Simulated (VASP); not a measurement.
Input of a VASP 6.6.1 run:

Contents of INCAR:

```
  PREC = Accurate
  ENCUT = 500
  EDIFF = 1E-6
  ISMEAR = 0
  SIGMA = 0.1
  LREAL = F
  LASPH = T
  NELM = 120
  ALGO = Normal
  ISIF = 2
  LWAVE = F
  LCHARG = F
  GGA = PE
  NBANDS = 16
  GGA_COMPAT = F
```

The input KPOINTS:

```
regular mesh
0
Gamma
  6 6 4
```

POSCAR

```
BP
1.0
    2.8965408200      0.0000000000      0.0000000000
   -1.4482704100      2.5084779300      0.0000000000
    0.0000000000      0.0000000000      6.2565281700
B P
2 2
Direct
    0.0000000000      0.0000000000      0.0000000000
    0.0000000000      0.0000000000      0.5000000000
    0.3333333300      0.6666666700      0.2500000000
    0.6666666700      0.3333333300      0.7500000000
```

Potentials or basis: VASP PAW PBE potentials, release 64 (B, P).

Run with:

```bash
$ cat potpaw_PBE.64/B/POTCAR potpaw_PBE.64/P/POTCAR > POTCAR
$ mpirun -np 1 vasp_std > vasp.out
```

Q: Predict the band gap on the k mesh.

A: Zero (bands 8 and 9 overlap by 7.92 eV).

Q: Estimate the pressure.

A: -15.1 GPa.

Stress tensor (GPa, compression positive):
```
 -1.60   0.00   0.00
  0.00  -1.60   0.00
  0.00   0.00 -42.06
```

Caveat: the k points lie up to 0.42 Å⁻¹ apart, too coarse for converged energies and pressures of a metal; the cell differs from its parent crystal (atoms taken out).

Run time: the PBE single point behind this (4 atoms in its input) took 20 s on one MPI rank of Intel Xeon 8259CL. The host was shared with other jobs.
